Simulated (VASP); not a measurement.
A run of VASP 6.6.1 is set up as follows.

File INCAR:

```
PREC = Accurate ; ENCUT = 500
EDIFF = 1E-6 ; ISMEAR = 0
SIGMA = 0.2 ; LREAL = F
LASPH = T ; NELM = 120
ALGO = Normal ; ISIF = 2
LWAVE = F ; LCHARG = F
GGA = PE ; NBANDS = 32
GGA_COMPAT = F
```

Contents of KPOINTS:

```
Automatic mesh
0
Gamma
  4 4 4
```

POSCAR

```
GaP2
1.0
    1.7332369066     -9.0646399644      0.0000000000
    1.7332369066      9.0646399644      0.0000000000
    0.0000000000      0.0000000000      3.4069094454
Ga P
2 4
Direct
    0.1286422804      0.8713577196      0.2500000000
    0.8713577196      0.1286422804      0.7500000000
    0.4593444427      0.5406555573      0.2500000000
    0.5406555573      0.4593444427      0.7500000000
    0.2458298925      0.7541701075      0.7500000000
    0.7541701075      0.2458298925      0.2500000000
```

Potentials or basis: VASP PAW PBE potentials, release 64 (Ga_d, P).

Run with:

```bash
$ cat potpaw_PBE.64/Ga_d/POTCAR potpaw_PBE.64/P/POTCAR > POTCAR
$ mpirun -np 1 vasp_std > vasp.out
```

Problem. Estimate the pressure.

Solution. -0.1 GPa.

Problem. What does it give for the band gap on the k mesh?

Solution. Zero (bands 23 and 24 overlap by 3.60 eV).

Problem. What does it give for the largest force?

Solution. 0.046 eV/Å.

Stress tensor (GPa, compression positive):
```
-0.16  0.00  0.00
 0.00  0.56  0.00
 0.00  0.00 -0.59
```

Caveat: the k points lie up to 0.46 Å⁻¹ apart, too coarse for converged energies and pressures of a metal.

Cost: the PBE single point behind this (6 atoms in its input) needed 2.7 min on one MPI rank of Intel Xeon 8481C. The host was shared, so the time is rough.
